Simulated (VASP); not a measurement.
Set up this calculation in VASP 6.6.1, as the native input.

| Property | Result |
| --- | --- |
| Task | single point |
| Functional | PBE |
| Potentials or basis | VASP PAW PBE potentials, release 64 (Ta_pv, N) |
| Cutoff | 520 eV |
| k mesh | 15 × 15 × 8 |
| Occupations | gaussian, width 0.15 eV |
| Spin | no spin polarisation |
| Dipole correction | no |
| Further INCAR settings | ALGO = Normal; EDIFF = 1e-06; NBANDS = 24 |

The structure of TaN lies in POSCAR:

```
TaN
1.0
    2.8390184555      0.0000000000      0.0000000000
   -1.4195092278      2.4586621043      0.0000000000
    0.0000000000      0.0000000000      5.9142266377
Ta N
2 2
Direct
    0.0000000000      0.0000000000      0.0000000000
    0.0000000000      0.0000000000      0.5000000000
    0.3333333333      0.6666666667      0.2500000000
    0.6666666667      0.3333333333      0.7500000000
```

The input as run:

INCAR

```
ALGO = Normal
EDIFF = 1E-6
ENCUT = 520
GGA = PE
ISIF = 2
ISMEAR = 0
LASPH = True
LCHARG = False
LREAL = False
LWAVE = False
NBANDS = 24
NELM = 80
PREC = Accurate
SIGMA = 0.15
```

KPOINTS

```
k-points
0
Gamma
  15 15 8
```

Potentials or basis: VASP PAW PBE potentials, release 64 (Ta_pv, N).

Launch:

```bash
$ cat potpaw_PBE.64/Ta_pv/POTCAR potpaw_PBE.64/N/POTCAR > POTCAR
$ mpirun -np 1 vasp_std > vasp.out
```

Results of the run:

```json
{
 "Pressure": "20.2 GPa",
 "Band gap on the k mesh": "zero (bands 16 and 17 overlap by 1.06 eV)"
}
```

Caveat: the stress differs along the axes, from 10 to 25 GPa; spin-orbit coupling is left out, which moves the levels of the heavy elements.

Run time: 53 s on 1 thread of Intel(R) Xeon(R) 6975P-C (Granite Rapids), with other jobs on the host, peak memory 0.25 GiB.
